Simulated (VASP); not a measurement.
# Be (Pm-3m) in VASP: further runs

Runs on Be. Level: PBE. Tasks: single point, relaxation of cell and atoms.

Everything below comes from runs of VASP 6.6.1. Logs are shortened: lines on timing, memory, paths and dates and some standing lists are left out, and cuts for length are marked.

## (1) The cell of the first run

The structure is cubic, space group Pm-3m (No. 221). The conventional cell has a = 2.174 Å, b = 2.174 Å, c = 2.174 Å, α = 90.00°, β = 90.00°, γ = 90.00°. Be (site symmetry m-3m) has 6 Be at 2.17 Å within 2.9 Å.

This isn't the form of Be at room conditions, which is hcp.

## (2) Single point, PBE

INCAR reads:

```
SYSTEM = Be
PREC = Accurate
ENCUT = 600
EDIFF = 1E-6
ISMEAR = -1
SIGMA = 0.05
LREAL = .FALSE.
LASPH = .TRUE.
NELM = 120
ALGO = Normal
ISIF = 2
LWAVE = .FALSE.
LCHARG = .FALSE.
GGA = PE
NBANDS = 7
GGA_COMPAT = .FALSE.
```

KPOINTS reads:

```
Automatic mesh
0
G
  19 19 19
  0 0 0
```

POSCAR reads:

```
Be
1.0
    2.1737356117      0.0000000000      0.0000000000
    0.0000000000      2.1737356117      0.0000000000
    0.0000000000      0.0000000000      2.1737356117
Be
1
Direct
    0.0000000000      0.0000000000      0.0000000000
```

Potentials or basis: VASP PAW PBE potentials, release 64 (Be).

Launch:

```
cat potpaw_PBE.64/Be/POTCAR > POTCAR
mpirun -np 1 vasp_std > vasp.out
```

OUTCAR:

```text
SYSTEM = Be
   PREC = Accurate
   ENCUT = 600
   EDIFF = 1E-6
   ISMEAR = -1
   LREAL = .FALSE.
   LASPH = .TRUE.
   NELM = 120
   ISIF = 2
   GGA = PE

 ion  position               nearest neighbor table
   1  0.000  0.000  0.000-

  LATTYP: Found a simple cubic cell.
 ALAT       =     2.1737356117

  Lattice vectors:

 A1 = (   2.1737356117,   0.0000000000,   0.0000000000)
 A2 = (   0.0000000000,   2.1737356117,   0.0000000000)
 A3 = (   0.0000000000,   0.0000000000,   2.1737356117)

Analysis of symmetry for initial positions (statically):
=====================================================================
 Subroutine PRICEL returns:
 Original cell was already a primitive cell.

 Routine SETGRP: Setting up the symmetry group for a
 simple cubic supercell.

 Subroutine GETGRP returns: Found 48 space group operations
 (whereof 48 operations were pure point group operations)
 out of a pool of 48 trial point group operations.

The static configuration has the point symmetry O_h .

Analysis of symmetry for dynamics (positions and initial velocities):
=====================================================================
 Subroutine PRICEL returns:
 Original cell was already a primitive cell.

 Routine SETGRP: Setting up the symmetry group for a
 simple cubic supercell.

 Subroutine GETGRP returns: Found 48 space group operations
 (whereof 48 operations were pure point group operations)
 out of a pool of 48 trial point group operations.

The dynamic configuration has the point symmetry O_h .

 Subroutine INISYM returns: Found 48 space group operations
 (whereof 48 operations are pure point group operations),
 and found     1 'primitive' translations

----------------------------------------------------------------------------------------

                                     Primitive cell

  volume of cell :      10.2712

  direct lattice vectors                    reciprocal lattice vectors
     2.173735612  0.000000000  0.000000000     0.460037548  0.000000000  0.000000000
     0.000000000  2.173735612  0.000000000     0.000000000  0.460037548  0.000000000
     0.000000000  0.000000000  2.173735612     0.000000000  0.000000000  0.460037548

  length of vectors
     2.173735612  2.173735612  2.173735612     0.460037548  0.460037548  0.460037548

  position of ions in fractional coordinates (direct lattice)
     0.000000000  0.000000000  0.000000000

  ion indices of the primitive-cell ions
   primitive index   ion index
                 1           1

----------------------------------------------------------------------------------------

 KPOINTS: Automatic mesh

Automatic generation of k-mesh.
 Grid dimensions read from file:
 generate k-points for:   19   19   19

 Generating k-lattice:

  Cartesian coordinates                     Fractional coordinates (reciprocal lattice)
     0.024212503  0.000000000  0.000000000     0.052631579  0.000000000  0.000000000
     0.000000000  0.024212503  0.000000000     0.000000000  0.052631579  0.000000000
     0.000000000  0.000000000  0.024212503     0.000000000  0.000000000  0.052631579

  Length of vectors
     0.024212503  0.024212503  0.024212503

  Shift w.r.t. Gamma in fractional coordinates (k-lattice)
     0.000000000  0.000000000  0.000000000

 Subroutine IBZKPT returns following result:
 ===========================================

 Found    220 irreducible k-points:

 Following reciprocal coordinates:
            Coordinates               Weight
  0.000000  0.000000  0.000000      1.000000
  0.052632  0.000000  0.000000      6.000000
  0.105263  0.000000  0.000000      6.000000
  0.157895  0.000000  0.000000      6.000000
  0.210526  0.000000  0.000000      6.000000
  0.263158  0.000000  0.000000      6.000000
[... 16 lines left out ...]
  0.263158  0.105263  0.000000     24.000000
  0.315789  0.105263  0.000000     24.000000
 [... further k-points ...]
   k-points           NKPTS =    220   k-points in BZ     NKDIM =    220   number of bands    NBANDS=      7
   number of dos      NEDOS =    301   number of ions     NIONS =      1
   total plane-waves  NPLWV =   5832
   dimension x,y,z NGX =    18 NGY =   18 NGZ =   18
   dimension x,y,z NGXF=    36 NGYF=   36 NGZF=   36
   ions per type =               1
   NGX,Y,Z   is equivalent  to a cutoff of  13.77, 13.77, 13.77 a.u.
   NGXF,Y,Z  is equivalent  to a cutoff of  27.53, 27.53, 27.53 a.u.
 SYSTEM =  Be
   PREC   = accura    normal or accurate (medium, high low for compatibility)
   ISTART =      0    job   : 0-new  1-cont  2-samecut
   ICHARG =      2    charge: 1-file 2-atom 10-const
   ISPIN  =      1    spin polarized calculation?
   LNONCOLLINEAR =      F non collinear calculations
   LSORBIT =      F    spin-orbit coupling
   LASPH  =      T    aspherical Exc in radial PAW
   ENCUT  =  600.0 eV  44.10 Ry    6.64 a.u.   4.34  4.34  4.34*2*pi/ulx,y,z
   NELM   =    120;   NELMIN=  2; NELMDL= -5     # of ELM steps
   EDIFF  = 0.1E-05   stopping-criterion for ELM
   LREAL  =      F    real-space projection
   EDIFFG = 0.1E-04   stopping-criterion for IOM
   NSW    =      0    number of steps for IOM
   IBRION =     -1    ionic relax: 0-MD 1-quasi-New 2-CG
   NFREE  =      0    steps in history (QN), initial steepest desc. (CG)
   ISIF   =      2    stress and relaxation
   ISYM   =      2    0-nonsym 1-usesym 2-fastsym
   POTIM  = 0.5000    time-step for ionic-motion
   TEBEG  =    0.0;   TEEND  =   0.0 temperature during run
   PSTRESS=    0.0 pullay stress
   NELECT =       2.0000    total number of electrons
   NUPDOWN=      -1.0000    fix difference up-down
   EMIN   =  10.00;   EMAX   =-10.00  energy-range for DOS
   EFERMI =   0.00;   METHOD = LEGACY
   ISMEAR =    -1;   SIGMA  =   0.05  broadening in eV -4-tet -1-fermi 0-gaus
   EFERMI_NEDOS =   21; number of points for ismear=-14 and -15
   IALGO  =     38    algorithm
   IMIX   =      4    mixing-type and parameters
     AMIX     =   0.40;   BMIX     =  1.00
     AMIX_MAG =   1.60;   BMIX_MAG =  1.00
  volume/ion in A,a.u.               =      10.27        69.31
  Fermi-wavevector in a.u.,A,eV,Ry     =   0.948880  1.793124 12.250330  0.900374
  Thomas-Fermi vector in A             =   2.077111
   LORBIT       =      0    0 simple, 1 ext, 2 COOP (PROOUT), +10 PAW based schemes
   GGA     = PE    functional components
   LHFCALC =     F    Hartree Fock is set to
   AEXX    =    0.0000 exact exchange contribution
   IVDW    =     0    specifies the selected vdW correction
   LEPSILON=     F    determine dielectric tensor
   LRPA    =     F    only Hartree local field effects (RPA)
 non-spin polarized calculation
  energy-cutoff  :      600.00
  volume of cell :       10.27
 maximum number of plane-waves:       356
 NGX is ok and might be reduce to    18

 number of electron       2.0000000 magnetization

 Free energy of the ion-electron system (eV)
  ---------------------------------------------------
  ext. energy  EPLUGINS =         0.00000000
  ---------------------------------------------------
  free energy    TOTEN  =        -2.76357290 eV

  energy without entropy =       -2.76000100  energy(sigma->0) =       -2.76178695

 E-fermi :   4.7456     XC(G=0):  -9.7578

 val. band max:        4.7275443659   @ k =   0.4737   0.3158   0.0526
 cond. band min:       4.7658477611   @ k =   0.4737   0.2632   0.1579
 fundamental gap:      0.0383033952
 Fermi energy:         4.7456055259

 k-point     1 :       0.0000    0.0000    0.0000
  band No.  band energies     occupation
      1      -4.9010      2.00000
      2      18.2998      0.00000
      3      18.2998      0.00000
      4      18.2998      0.00000
      5      23.9645      0.00000
      6      23.9645      0.00000
      7      32.6724      0.00000

 k-point     2 :       0.0526    0.0000    0.0000
  band No.  band energies     occupation
      1      -4.8324      2.00000
      2      17.3005      0.00000
      3      18.3681      0.00000
      4      18.3681      0.00000
      5      24.0487      0.00000
      6      25.0566      0.00000
      7      32.6192      0.00000

 k-point     3 :       0.1053    0.0000    0.0000
  band No.  band energies     occupation
      1      -4.6267      2.00000
      2      15.3349      0.00000
      3      18.5712      0.00000
      4      18.5712      0.00000
      5      24.3008      0.00000
      6      27.2570      0.00000
      7      32.5024      0.00000

 k-point     4 :       0.1579    0.0000    0.0000
  band No.  band energies     occupation
      1      -4.2849      2.00000
      2      13.2071      0.00000
      3      18.9027      0.00000
      4      18.9027      0.00000
      5      24.7192      0.00000
      6      29.4982      0.00000
      7      32.5774      0.00000

 k-point     5 :       0.2105    0.0000    0.0000
  band No.  band energies     occupation
      1      -3.8087      2.00000
      2      11.1233      0.00000
      3      19.3502      0.00000
      4      19.3502      0.00000
      5      25.3001      0.00000
      6      30.5727      0.00000
      7      33.8134      0.00000

 k-point     6 :       0.2632    0.0000    0.0000
  band No.  band energies     occupation
      1      -3.2016      2.00000
      2       9.1475      0.00000
      3      19.8925      0.00000
      4      19.8925      0.00000
      5      26.0366      0.00000
      6      30.4920      0.00000
      7      36.0474      0.00000

 k-point     7 :       0.3158    0.0000    0.0000
  band No.  band energies     occupation
      1      -2.4706      2.00000
      2       7.3098      0.00000
      3      20.4937      0.00000
      4      20.4937      0.00000
      5      26.9142      0.00000
      6      30.1711      0.00000
      7      36.5924      0.00000

 k-point     8 :       0.3684    0.0000    0.0000
  band No.  band energies     occupation
      1      -1.6331      2.00000
      2       5.6375      0.00000
      3      21.0951      0.00000
      4      21.0951      0.00000
      5      27.8996      0.00000
      6      29.8522      0.00000
      7      35.0184      0.00000

 k-point     9 :       0.4211    0.0000    0.0000
  band No.  band energies     occupation
      1      -0.7409      2.00000
      2       4.1870      1.99997
      3      21.6057      0.00000
      4      21.6057      0.00000
      5      28.9037      0.00000
      6      29.6112      0.00000
      7      33.8542      0.00000

 k-point    10 :       0.4737    0.0000    0.0000
  band No.  band energies     occupation
      1       0.0033      2.00000
      2       3.1632      2.00000
      3      21.9081      0.00000
      4      21.9081      0.00000
      5      29.4830      0.00000
      6      29.6631      0.00000
      7      33.2235      0.00000

 k-point    11 :       0.0526    0.0526    0.0000
  band No.  band energies     occupation
      1      -4.7637      2.00000
      2      17.0026      0.00000
      3      17.7833      0.00000
      4      18.4364      0.00000
      5      24.6651      0.00000
      6      25.5702      0.00000
      7      32.5534      0.00000
[... 51 lines left out ...]
 k-point    17 :       0.3684    0.0526    0.0000
  band No.  band energies     occupation
      1      -1.5605      2.00000
      2       5.6866      0.00000
      3      20.4183      0.00000
      4      21.1586      0.00000
      5      28.5843      0.00000
      6      29.1544      0.00000
      7      34.4919      0.00000

 k-point    18 :       0.4211    0.0526    0.0000
  band No.  band energies     occupation
      1      -0.6656      2.00000
      2       4.2365      1.99992
      3      20.9902      0.00000
      4      21.6676      0.00000
      5      28.6348      0.00000
      6      29.5521      0.00000
      7      33.3592      0.00000

 k-point    19 :       0.4737    0.0526    0.0000
  band No.  band energies     occupation
      1       0.0835      2.00000
      2       3.2093      2.00000
      3      21.3403      0.00000
      4      21.9690      0.00000
      5      28.3141      0.00000
      6      30.3236      0.00000
      7      32.6053      0.00000

 k-point    20 :       0.1053    0.1053    0.0000
  band No.  band energies     occupation
      1      -4.3514      2.00000
      2      14.7384      0.00000
      3      16.6968      0.00000
      4      18.8413      0.00000
      5      26.2615      0.00000
      6      28.7453      0.00000
      7      32.0927      0.00000

 k-point    21 :       0.1579    0.1053    0.0000
  band No.  band energies     occupation
      1      -4.0083      2.00000
      2      13.1243      0.00000
      3      16.6020      0.00000
      4      19.1710      0.00000
      5      26.9820      0.00000
      6      30.5418      0.00000
      7      31.9331      0.00000

 k-point    22 :       0.2105    0.1053    0.0000
  band No.  band energies     occupation
      1      -3.5302      2.00000
      2      11.1936      0.00000
      3      16.9726      0.00000
      4      19.6159      0.00000
      5      27.6063      0.00000
      6      30.4275      0.00000
      7      33.7486      0.00000

 k-point    23 :       0.2632    0.1053    0.0000
  band No.  band energies     occupation
      1      -2.9206      2.00000
      2       9.2859      0.00000
      3      17.5294      0.00000
      4      20.1545      0.00000
      5      28.2684      0.00000
      6      29.5753      0.00000
      7      35.7869      0.00000

 k-point    24 :       0.3158    0.1053    0.0000
  band No.  band energies     occupation
      1      -2.1862      2.00000
      2       7.4843      0.00000
      3      18.1988      0.00000
      4      20.7510      0.00000
      5      28.3604      0.00000
      6      29.2331      0.00000
      7      35.5870      0.00000

 [... further k-points ...]
[... 5 lines left out ...]
  --------------------------------------------------------------------------------------
  -------------------------------------------------------------------------------------
  Total        0.0053405      0.0053405      0.0053405     -0.0000000      0.0000000      0.0000000
  in kB        0.8330491      0.8330491      0.8330491     -0.0000000      0.0000000      0.0000000
  external PRESSURE =       0.8330491 kB  Pullay stress =       0.0000000 kB

 VOLUME and BASIS-vectors are now :
 -----------------------------------------------------------------------------
  energy-cutoff  :      600.00
  volume of cell :       10.27
      direct lattice vectors                 reciprocal lattice vectors
     2.173735612  0.000000000  0.000000000     0.460037548  0.000000000  0.000000000
     0.000000000  2.173735612  0.000000000     0.000000000  0.460037548  0.000000000
     0.000000000  0.000000000  2.173735612     0.000000000  0.000000000  0.460037548

 POSITION                                       TOTAL-FORCE (eV/Angst)
 -----------------------------------------------------------------------------------
      0.00000      0.00000      0.00000         0.000000      0.000000      0.000000
 -----------------------------------------------------------------------------------
    total drift:                               -0.000000     -0.000000     -0.000000

  FREE ENERGIE OF THE ION-ELECTRON SYSTEM (eV)
  ---------------------------------------------------
  free  energy   TOTEN  =        -2.7635728955 eV

  energy  without entropy=       -2.7600010038  energy(sigma->0) =       -2.76178695
```

Wall time 10 s (1 thread of Intel Xeon 8481C, shared host); peak memory 0.12 GiB.

What came out:

```
Free energy            : -2.7636 eV
Pressure               : 0.1 GPa
Band gap on the k mesh : zero (bands 1 and 2 overlap by 6.67 eV)
```

## (3) Relaxation of cell and atoms, PBE

INCAR reads:

```
SYSTEM = Be
PREC     = Accurate       ! precision mode
ENCUT    = 600            ! plane-wave cutoff, eV
EDIFF    = 1E-7           ! SCF threshold, eV
ISMEAR   = -1             ! smearing method
SIGMA    = 0.05           ! smearing width, eV
LREAL    = .False.        ! projectors in reciprocal space
LASPH    = .True.         ! aspherical terms in the spheres
NELM     = 120            ! most SCF steps
ALGO     = Normal         ! electronic algorithm
ISIF     = 3              ! what is computed and relaxed
LWAVE    = .False.        ! write WAVECAR
LCHARG   = .False.        ! write CHGCAR
GGA      = PE             ! functional
IBRION   = 2              ! ionic algorithm
NSW      = 50             ! ionic steps
EDIFFG   = -0.02          ! ionic threshold
GGA_COMPAT= .False.      
NELMIN   = 4
```

KPOINTS reads:

```
Automatic mesh
0
Gamma
  19 19 19
  0 0 0
```

POSCAR is that of step 2.

Potentials or basis: VASP PAW PBE potentials, release 64 (Be).

Launch:

```
cat potpaw_PBE.64/Be/POTCAR > POTCAR
mpirun -np 1 vasp_std > vasp.out
```

Run time: 8.9 s. Hardware: 1 thread of Intel Xeon 8481C, shared host; peak memory 0.12 GiB.

Results (log left out):

| Property | Result |
| --- | --- |
| Free energy | -2.7636 eV |
| Pressure after relaxing | 0.1 GPa |
| Band gap on the k mesh | zero (bands 1 and 2 overlap by 6.67 eV) |

Final structure:
```cif
data_structure
_symmetry_space_group_name_H-M 'P 1'
_symmetry_Int_Tables_number 1
_cell_length_a 2.1737
_cell_length_b 2.1737
_cell_length_c 2.1737
_cell_angle_alpha 90.000
_cell_angle_beta 90.000
_cell_angle_gamma 90.000
_cell_volume 10.27
loop_
_atom_site_label
_atom_site_type_symbol
_atom_site_fract_x
_atom_site_fract_y
_atom_site_fract_z
_atom_site_occupancy
Be1 Be 0.00000 0.00000 0.00000 1
```

Levels at points of the mesh, in eV from the Fermi level:
```csv
k point,band 1,band 2,band 3,band 4,band 5
"(0.00, 0.00, 0.00)",-9.65,13.55,13.55,13.55,19.22
```

## (4) Relaxation of cell and atoms, PBE

This run uses another cell than the first one, of 8.87 Å³/atom.

INCAR reads:

```
PREC = Accurate
ENCUT = 600
EDIFF = 1E-7
ISMEAR = -1
SIGMA = 0.05
LREAL = False
LASPH = True
NELM = 120
ALGO = Normal
ISIF = 3
LWAVE = False
LCHARG = False
GGA = PE
IBRION = 2
NSW = 50
EDIFFG = -0.02
GGA_COMPAT = False
NELMIN = 4
```

KPOINTS reads:

```
Automatic mesh
0
Gamma
  19 19 19
```

POSCAR reads:

```
Be
1.0
    2.0700000000      0.0000000000      0.0000000000
    0.0000000000      2.0700000000      0.0000000000
    0.0000000000      0.0000000000      2.0700000000
Be
1
Direct
    0.0000000000      0.0000000000      0.0000000000
```

Launch:

```
cat potpaw_PBE.64/Be/POTCAR > POTCAR
mpirun -np 1 vasp_std > vasp.out
```

Run time: 12 s. Hardware: 1 thread of Intel Xeon 8481C, shared host; peak memory 0.12 GiB.

Results (log left out):

```yaml
Free_energy: -2.7636 eV
Relaxed_volume: 10.28 Å³/atom
Relaxed_cell: a = 2.175 Å, b = 2.175 Å, c = 2.175 Å, α = 90.00°, β = 90.00°, γ = 90.00°
Space_group_after_relaxing_to_0.1_Å: Pm-3m (No. 221)
Energy_gained_by_relaxing: 55.6 meV/atom
Ionic_steps: 4
Pressure_after_relaxing: 0.0 GPa
Band_gap_on_the_k_mesh: zero (bands 1 and 2 overlap by 6.66 eV)
```

Step by step:
```
step  energy change (eV)  largest force (eV/Å)  pressure (GPa)  volume (Å³)
   1              0.0000                0.0000           14.04         8.87
   2             -0.0522                0.0000            2.97         9.91
   3             -0.0555                0.0000           -0.42        10.34
   4             -0.0556                0.0000           -0.01        10.28
```

Final structure:
```
Be
1.0
     2.17464    0.00000    0.00000
     0.00000    2.17464    0.00000
     0.00000    0.00000    2.17464
Be
1
Direct
  0.00000 0.00000 0.00000
```

Levels at points of the mesh, in eV from the Fermi level:
| k point | band 1 | band 2 | band 3 | band 4 | band 5 |
| --- | --- | --- | --- | --- | --- |
| (0.00, 0.00, 0.00) | -9.64 | 13.54 | 13.54 | 13.54 | 19.21 |

Caveat: the volume moved by over 15 % at a fixed basis, so the end points are rough.

## (5) Summary

| task | cell | gap on the mesh (eV) | pressure (GPa) | relaxed volume (Å³/atom) |
| --- | --- | --- | --- | --- |
| single point | a = 2.174 Å, 1 atom | none | 0.1 | - |
| relaxation of cell and atoms | relaxed from a = 2.174 Å, 1 atom | none | 0.1 | 10.27 |
| relaxation of cell and atoms | relaxed from a = 2.070 Å, 1 atom | none | 0.0 | 10.28 |

Alike in all rows: level PBE; potentials or basis VASP PAW PBE potentials, release 64 (Be); no spin polarisation; k mesh 19 × 19 × 19; cutoff (eV) 600; smearing fermi-dirac 0.05 eV.

Caveats: the volume moved by over 15 % at a fixed basis, so the end points are rough (at least some runs).

Total energies depend on the potentials used, so only differences within one code and one set of settings carry meaning.

The gap in the log of VASP goes by the Fermi energy; the results here count the filled bands.